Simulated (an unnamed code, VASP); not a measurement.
## Two plane-wave programs on LaB6

Contents of POSCAR:

```
LaB6
1.0
    4.1523441329      0.0000000000      0.0000000000
    0.0000000000      4.1523441329      0.0000000000
    0.0000000000      0.0000000000      4.1523441329
La B
1 6
Direct
    0.0000000000      0.0000000000      0.0000000000
    0.2000751123      0.5000000000      0.5000000000
    0.7999248877      0.5000000000      0.5000000000
    0.5000000000      0.5000000000      0.2000751123
    0.5000000000      0.5000000000      0.7999248877
    0.5000000000      0.2000751123      0.5000000000
    0.5000000000      0.7999248877      0.5000000000
```

INCAR.step1

```
SYSTEM = LaB6
ALGO = Normal ; EDIFF = 1E-4
ENCUT = 520 ; GGA = PE
ISMEAR = 0 ; ISPIN = 2
LASPH = .TRUE. ; LCHARG = .FALSE.
LMAXMIX = 6 ; LREAL = .FALSE.
LWAVE = .TRUE. ; MAGMOM = 0 0 0 0 0 0 0
NBANDS = 28 ; NELM = 150
PREC = Accurate ; SIGMA = 0.05
```

Contents of INCAR.step2:

```
SYSTEM = LaB6
ALGO = Normal ; EDIFF = 1E-6
ENCUT = 520 ; ISIF = 2
ISMEAR = 0 ; ISPIN = 2
ISTART = 1 ; LASPH = .TRUE.
LCHARG = .FALSE. ; LMAXMIX = 6
LMIXTAU = .TRUE. ; LORBIT = 11
LREAL = .FALSE. ; LWAVE = .FALSE.
MAGMOM = 0 0 0 0 0 0 0 ; METAGGA = R2SCAN
NBANDS = 28 ; NELM = 150
PREC = Accurate ; SIGMA = 0.05
```

Contents of KPOINTS:

```
k-points
0
G
  8 8 8
  0 0 0
```

Input for the unnamed code:

```yaml
crystal:
  lattice:
    - [4.1523441329, 0.0, 0.0]
    - [0.0, 4.1523441329, 0.0]
    - [0.0, 0.0, 4.1523441329]
  atoms:
    - { symbol: La, position: [0.0, 0.0, 0.0] }
    - { symbol: B, position: [0.2000751123, 0.5, 0.5] }
    - { symbol: B, position: [0.7999248877, 0.5, 0.5] }
    - { symbol: B, position: [0.5, 0.5, 0.2000751123] }
    - { symbol: B, position: [0.5, 0.5, 0.7999248877] }
    - { symbol: B, position: [0.5, 0.2000751123, 0.5] }
    - { symbol: B, position: [0.5, 0.7999248877, 0.5] }
basis:
  ecutwfc: 500
  ecutrho_ratio: 4
kpoints:
  mp_grid: { grid: [8, 8, 8] }
hamiltonian:
  xc: r2scan
scf:
  occupations: { method: gaussian, width: 0.05 }
  initial_density: { chi_scale: 0.1 }
output:
  forces: true
  stress: true
magnetization:
  spin_polarized: true
```

Alike in both runs: task single point; functional r2SCAN; k mesh 8 × 8 × 8; occupations gaussian, width 0.05 eV; collinear spin.

```csv
,VASP,unnamed code
version,VASP 6.6.1,unnamed code
potentials or method,"VASP PAW PBE potentials, release 64 (La, B)","scalar-relativistic, plane waves, PAW"
plane-wave cutoff (eV),520,500
valence electrons in the cell,29,29
```

The unnamed code gave:

```
pressure (GPa)                     : 0.0
rms of the force components (eV/Å) : 0.002
```

Question: What did VASP give for the same quantities?

Answer: Pressure (GPa): 0.0; rms of the force components (eV/Å): 0.014.

VASP's potentials were made for PBE, not for r2SCAN. Atom by atom the forces differ by 0.012 eV/Å (rms over components). The unnamed code's warnings: no starting moments.

Spin-orbit coupling is off throughout.

Cost of the runs:

- unnamed code: 3.6 s of wall time on 4 threads of an Arm Neoverse V2, started by `dft run input.yaml --threads 4 --pin off --max-ram 8192MiB --backend cpu --events-out ev --progress --plain --runs-dir out`.

Each time is that of a single run on a host shared with other jobs, which can slow it. A run may also have computed things that aren't shown. The unnamed code was a development build. These times show the scale of the cost.
